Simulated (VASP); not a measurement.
# Ga (P6_3/mmc) in VASP: single point with PBE

Aim: the single point of Ga with PBE.

Program: VASP 6.6.1. These are calculated values, not measurements. Logs are shortened: lines on timing, memory, paths and dates and some standing lists are left out, and cuts for length are marked.

## 1. The cell of the first run

Symmetry: P6_3/mmc, No. 194, hexagonal system. The conventional cell has a = 2.998 Å, b = 2.998 Å, c = 4.898 Å, α = 90.00°, β = 90.00°, γ = 120.00°. Ga (site symmetry -6m2) has 12 Ga at 3.00 Å within 3.9 Å.

This isn't the form of Ga at room conditions, which is orthorhombic.

## 2. Single point, PBE

Contents of INCAR:

```
PREC = Accurate ; ENCUT = 500
EDIFF = 1E-6 ; ISMEAR = 0
SIGMA = 0.05 ; LREAL = F
LASPH = T ; NELM = 120
ALGO = Normal ; ISIF = 2
LWAVE = F ; LCHARG = F
GGA = PE ; NBANDS = 20
GGA_COMPAT = F
```

Contents of KPOINTS:

```
Automatic mesh
0
Gamma
  8 8 4
```

Contents of POSCAR:

```
Ga
1.0
    2.9976856899      0.0000000000      0.0000000000
   -1.4988428450      2.5960719600      0.0000000000
    0.0000000000      0.0000000000      4.8981843713
Ga
2
Direct
    0.3333333333      0.6666666667      0.7500000000
    0.6666666667      0.3333333333      0.2500000000
```

Potentials or basis: VASP PAW PBE potentials, release 64 (Ga_d).

Started as:

```sh
$ cat potpaw_PBE.64/Ga_d/POTCAR > POTCAR
$ mpirun -np 1 vasp_std > vasp.out
```

OUTCAR:

```text
PREC = Accurate
   ENCUT = 500
   EDIFF = 1E-6
   ISMEAR = 0
   LREAL = F
   LASPH = T
   NELM = 120
   ISIF = 2
   GGA = PE

 ion  position               nearest neighbor table
   1  0.333  0.667  0.750-
   2  0.667  0.333  0.250-

  LATTYP: Found a hexagonal cell.
 ALAT       =     2.9976856899
 C/A-ratio  =     1.6339886426

  Lattice vectors:

 A1 = (   2.9976856899,   0.0000000000,   0.0000000000)
 A2 = (  -1.4988428450,   2.5960719600,   0.0000000000)
 A3 = (   0.0000000000,   0.0000000000,   4.8981843713)

Analysis of symmetry for initial positions (statically):
=====================================================================
 Subroutine PRICEL returns:
 Original cell was already a primitive cell.

 Routine SETGRP: Setting up the symmetry group for a
 hexagonal supercell.

 Subroutine GETGRP returns: Found 24 space group operations
 (whereof 12 operations were pure point group operations)
 out of a pool of 24 trial point group operations.

The static configuration has the point symmetry D_3d.
 The point group associated with its full space group is D_6h.

Analysis of symmetry for dynamics (positions and initial velocities):
=====================================================================
 Subroutine PRICEL returns:
 Original cell was already a primitive cell.

 Routine SETGRP: Setting up the symmetry group for a
 hexagonal supercell.

 Subroutine GETGRP returns: Found 24 space group operations
 (whereof 12 operations were pure point group operations)
 out of a pool of 24 trial point group operations.

The dynamic configuration has the point symmetry D_3d.
 The point group associated with its full space group is D_6h.

 Subroutine INISYM returns: Found 24 space group operations
 (whereof 12 operations are pure point group operations),
 and found     1 'primitive' translations

----------------------------------------------------------------------------------------

                                     Primitive cell

  volume of cell :      38.1187

  direct lattice vectors                    reciprocal lattice vectors
     2.997685690  0.000000000  0.000000000     0.333590677  0.192598667  0.000000000
    -1.498842845  2.596071960  0.000000000     0.000000000  0.385197335  0.000000000
     0.000000000  0.000000000  4.898184371     0.000000000  0.000000000  0.204157280

  length of vectors
     2.997685690  2.997685690  4.898184371     0.385197335  0.385197335  0.204157280

  position of ions in fractional coordinates (direct lattice)
     0.333333333  0.666666667  0.750000000
     0.666666667  0.333333333  0.250000000

  ion indices of the primitive-cell ions
   primitive index   ion index
                 1           1
                 2           2

----------------------------------------------------------------------------------------

 KPOINTS: Automatic mesh

Automatic generation of k-mesh.
 Grid dimensions read from file:
 generate k-points for:    8    8    4

 Generating k-lattice:

  Cartesian coordinates                     Fractional coordinates (reciprocal lattice)
     0.041698835  0.024074833  0.000000000     0.125000000  0.000000000  0.000000000
     0.000000000  0.048149667  0.000000000     0.000000000  0.125000000  0.000000000
     0.000000000  0.000000000  0.051039320     0.000000000  0.000000000  0.250000000

  Length of vectors
     0.048149667  0.048149667  0.051039320

  Shift w.r.t. Gamma in fractional coordinates (k-lattice)
     0.000000000  0.000000000  0.000000000

 Subroutine IBZKPT returns following result:
 ===========================================

 Found     30 irreducible k-points:

 Following reciprocal coordinates:
            Coordinates               Weight
  0.000000  0.000000  0.000000      1.000000
  0.125000  0.000000  0.000000      6.000000
  0.250000  0.000000  0.000000      6.000000
  0.375000  0.000000  0.000000      6.000000
  0.500000  0.000000  0.000000      3.000000
  0.125000  0.125000  0.000000      6.000000
[... 16 lines left out ...]
  0.250000  0.000000  0.500000      6.000000
  0.375000  0.000000  0.500000      6.000000
 [... further k-points ...]
   k-points           NKPTS =     30   k-points in BZ     NKDIM =     30   number of bands    NBANDS=     20
   number of dos      NEDOS =    301   number of ions     NIONS =      2
   total plane-waves  NPLWV =  20736
   dimension x,y,z NGX =    24 NGY =   24 NGZ =   36
   dimension x,y,z NGXF=    48 NGYF=   48 NGZF=   72
   ions per type =               2
   NGX,Y,Z   is equivalent  to a cutoff of  13.31, 13.31, 12.22 a.u.
   NGXF,Y,Z  is equivalent  to a cutoff of  26.62, 26.62, 24.44 a.u.
 SYSTEM =  unknown system
   PREC   = accura    normal or accurate (medium, high low for compatibility)
   ISTART =      0    job   : 0-new  1-cont  2-samecut
   ICHARG =      2    charge: 1-file 2-atom 10-const
   ISPIN  =      1    spin polarized calculation?
   LNONCOLLINEAR =      F non collinear calculations
   LSORBIT =      F    spin-orbit coupling
   LASPH  =      T    aspherical Exc in radial PAW
   ENCUT  =  500.0 eV  36.75 Ry    6.06 a.u.   5.47  5.47  8.93*2*pi/ulx,y,z
   NELM   =    120;   NELMIN=  2; NELMDL= -5     # of ELM steps
   EDIFF  = 0.1E-05   stopping-criterion for ELM
   LREAL  =      F    real-space projection
   EDIFFG = 0.1E-04   stopping-criterion for IOM
   NSW    =      0    number of steps for IOM
   IBRION =     -1    ionic relax: 0-MD 1-quasi-New 2-CG
   NFREE  =      0    steps in history (QN), initial steepest desc. (CG)
   ISIF   =      2    stress and relaxation
   ISYM   =      2    0-nonsym 1-usesym 2-fastsym
   POTIM  = 0.5000    time-step for ionic-motion
   TEBEG  =    0.0;   TEEND  =   0.0 temperature during run
   PSTRESS=    0.0 pullay stress
   NELECT =      26.0000    total number of electrons
   NUPDOWN=      -1.0000    fix difference up-down
   EMIN   =  10.00;   EMAX   =-10.00  energy-range for DOS
   EFERMI =   0.00;   METHOD = LEGACY
   ISMEAR =     0;   SIGMA  =   0.05  broadening in eV -4-tet -1-fermi 0-gaus
   EFERMI_NEDOS =   21; number of points for ismear=-14 and -15
   IALGO  =     38    algorithm
   IMIX   =      4    mixing-type and parameters
     AMIX     =   0.40;   BMIX     =  1.00
     AMIX_MAG =   1.60;   BMIX_MAG =  1.00
  volume/ion in A,a.u.               =      19.06       128.62
  Fermi-wavevector in a.u.,A,eV,Ry     =   1.441075  2.723237 28.255186  2.076698
  Thomas-Fermi vector in A             =   2.559748
   LORBIT       =      0    0 simple, 1 ext, 2 COOP (PROOUT), +10 PAW based schemes
   GGA     = PE    functional components
   LHFCALC =     F    Hartree Fock is set to
   AEXX    =    0.0000 exact exchange contribution
   IVDW    =     0    specifies the selected vdW correction
   LEPSILON=     F    determine dielectric tensor
   LRPA    =     F    only Hartree local field effects (RPA)
 non-spin polarized calculation
 Gauss-broadening in eV      SIGMA  =   0.05
  energy-cutoff  :      500.00
  volume of cell :       38.12
 maximum number of plane-waves:       992
 NGX is ok and might be reduce to    24

 number of electron      26.0000029 magnetization

 Free energy of the ion-electron system (eV)
  ---------------------------------------------------
  ext. energy  EPLUGINS =         0.00000000
  ---------------------------------------------------
  free energy    TOTEN  =        -5.65887360 eV

  energy without entropy =       -5.65501116  energy(sigma->0) =       -5.65694238

 E-fermi :   5.6060     XC(G=0): -10.9729

 val. band max:        5.5741099942   @ k =   0.2500   0.2500   0.2500
 cond. band min:       5.6114503418   @ k =   0.2500   0.2500   0.5000
 fundamental gap:      0.0373403475
 Fermi energy:         5.6059728875

 k-point     1 :       0.0000    0.0000    0.0000
  band No.  band energies     occupation
      1      -9.5130      2.00000
      2      -9.4426      2.00000
      3      -9.4099      2.00000
      4      -9.4099      2.00000
      5      -9.3885      2.00000
      6      -9.3885      2.00000
[... 12 lines left out ...]
     19      19.2705      0.00000
     20      19.5658      0.00000

 k-point     2 :       0.1250    0.0000    0.0000
  band No.  band energies     occupation
      1      -9.4981      2.00000
      2      -9.4457      2.00000
      3      -9.4002      2.00000
      4      -9.3857      2.00000
      5      -9.3807      2.00000
      6      -9.3774      2.00000
[... 12 lines left out ...]
     19      17.9461      0.00000
     20      20.5568      0.00000

 k-point     3 :       0.2500    0.0000    0.0000
  band No.  band energies     occupation
      1      -9.5198      2.00000
      2      -9.4287      2.00000
      3      -9.4285      2.00000
      4      -9.4003      2.00000
      5      -9.3984      2.00000
      6      -9.3310      2.00000
[... 12 lines left out ...]
     19      16.6196      0.00000
     20      19.2689      0.00000

 k-point     4 :       0.3750    0.0000    0.0000
  band No.  band energies     occupation
      1      -9.5606      2.00000
      2      -9.4888      2.00000
      3      -9.4512      2.00000
      4      -9.4222      2.00000
      5      -9.3599      2.00000
      6      -9.3417      2.00000
[... 12 lines left out ...]
     19      15.6094      0.00000
     20      18.5692      0.00000

 k-point     5 :       0.5000    0.0000    0.0000
  band No.  band energies     occupation
      1      -9.5780      2.00000
      2      -9.5148      2.00000
      3      -9.4634      2.00000
      4      -9.4316      2.00000
      5      -9.3538      2.00000
      6      -9.3429      2.00000
[... 12 lines left out ...]
     19      15.2403      0.00000
     20      18.2799      0.00000

 k-point     6 :       0.1250    0.1250    0.0000
  band No.  band energies     occupation
      1      -9.4808      2.00000
      2      -9.4613      2.00000
      3      -9.4072      2.00000
      4      -9.3973      2.00000
      5      -9.3836      2.00000
      6      -9.3738      2.00000
[... 12 lines left out ...]
     19      18.3027      0.00000
     20      18.4472      0.00000

 k-point     7 :       0.2500    0.1250    0.0000
  band No.  band energies     occupation
      1      -9.5108      2.00000
      2      -9.4675      2.00000
      3      -9.4384      2.00000
      4      -9.4175      2.00000
      5      -9.3762      2.00000
      6      -9.3280      2.00000
[... 12 lines left out ...]
     19      16.2411      0.00000
     20      17.5786      0.00000
[... 277 lines left out ...]
 k-point    20 :       0.3750    0.2500    0.2500
  band No.  band energies     occupation
      1      -9.5023      2.00000
      2      -9.4691      2.00000
      3      -9.4516      2.00000
      4      -9.4011      2.00000
      5      -9.3689      2.00000
      6      -9.3034      2.00000
[... 12 lines left out ...]
     19      14.8764      0.00000
     20      21.0813      0.00000

 k-point    21 :       0.0000    0.0000    0.5000
  band No.  band energies     occupation
      1      -9.4686      2.00000
      2      -9.4686      2.00000
      3      -9.4214      2.00000
      4      -9.4214      2.00000
      5      -9.4214      2.00000
      6      -9.4214      2.00000
[... 12 lines left out ...]
     19      20.0722      0.00000
     20      20.0722      0.00000

 k-point    22 :       0.1250    0.0000    0.5000
  band No.  band energies     occupation
      1      -9.4644      2.00000
      2      -9.4644      2.00000
      3      -9.4222      2.00000
      4      -9.4222      2.00000
      5      -9.3968      2.00000
      6      -9.3968      2.00000
[... 12 lines left out ...]
     19      17.9252      0.00000
     20      17.9252      0.00000

 k-point    23 :       0.2500    0.0000    0.5000
  band No.  band energies     occupation
      1      -9.4866      2.00000
      2      -9.4866      2.00000
      3      -9.4294      2.00000
      4      -9.4294      2.00000
      5      -9.3476      2.00000
      6      -9.3476      2.00000
[... 12 lines left out ...]
     19      16.3838      0.00000
     20      16.3838      0.00000

 k-point    24 :       0.3750    0.0000    0.5000
  band No.  band energies     occupation
      1      -9.5115      2.00000
      2      -9.5115      2.00000
      3      -9.4747      2.00000
      4      -9.4747      2.00000
      5      -9.3292      2.00000
      6      -9.3292      2.00000
[... 12 lines left out ...]
     19      15.5600      0.00000
     20      15.5600      0.00000

 [... further k-points ...]

------------------------ aborting loop because EDIFF is reached ----------------------------------------

  FORCE on cell =-STRESS in cart. coord.  units (eV):
  Direction    XX          YY          ZZ          XY          YZ          ZX
  --------------------------------------------------------------------------------------
  -------------------------------------------------------------------------------------
  Total       -0.0273767     -0.0273767      0.0037933      0.0000000     -0.0000000      0.0000000
  in kB       -1.1506775     -1.1506775      0.1594362      0.0000000     -0.0000000      0.0000000
  external PRESSURE =      -0.7139730 kB  Pullay stress =       0.0000000 kB

 VOLUME and BASIS-vectors are now :
 -----------------------------------------------------------------------------
  energy-cutoff  :      500.00
  volume of cell :       38.12
      direct lattice vectors                 reciprocal lattice vectors
     2.997685690  0.000000000  0.000000000     0.333590677  0.192598667  0.000000000
    -1.498842845  2.596071960  0.000000000     0.000000000  0.385197335  0.000000000
     0.000000000  0.000000000  4.898184371     0.000000000  0.000000000  0.204157280

 POSITION                                       TOTAL-FORCE (eV/Angst)
 -----------------------------------------------------------------------------------
     -0.00000      1.73071      3.67364         0.000000     -0.000000      0.000000
      1.49884      0.86536      1.22455        -0.000000      0.000000      0.000000
 -----------------------------------------------------------------------------------
    total drift:                                0.000000     -0.000000      0.000000

  FREE ENERGIE OF THE ION-ELECTRON SYSTEM (eV)
  ---------------------------------------------------
  free  energy   TOTEN  =        -5.6588735960 eV

  energy  without entropy=       -5.6550111588  energy(sigma->0) =       -5.65694238
```

Run time: 8.3 s. Hardware: 1 thread of Intel Xeon 8481C, shared host; peak memory 0.16 GiB.

What came out:

- Free energy: -5.6589 eV
- Pressure: -0.1 GPa
- Band gap on the k mesh: zero (bands 13 and 14 overlap by 7.42 eV)

Stress tensor (GPa, compression positive):
```
-0.12  0.00  0.00
 0.00 -0.12  0.00
 0.00  0.00  0.02
```

Levels at points of the mesh, in eV from the Fermi level:
```
           k point  band 10  band 11  band 12  band 13  band 14  band 15  band 16  band 17
(0.00, 0.00, 0.00)   -14.84   -11.11    -5.09    -4.07     9.47     9.47    11.41    11.41
(0.50, 0.00, 0.00)   -14.80    -5.73    -4.94     0.22     0.47     0.90     2.99     4.77
(0.00, 0.00, 0.50)   -14.88    -9.50    -9.50     3.41     3.41    10.63    10.63    10.63
(0.50, 0.00, 0.50)   -14.81    -4.21    -4.21    -3.23    -3.23     6.43     6.43     7.15
```

The gap in the log of VASP goes by the Fermi energy; the results here count the filled bands.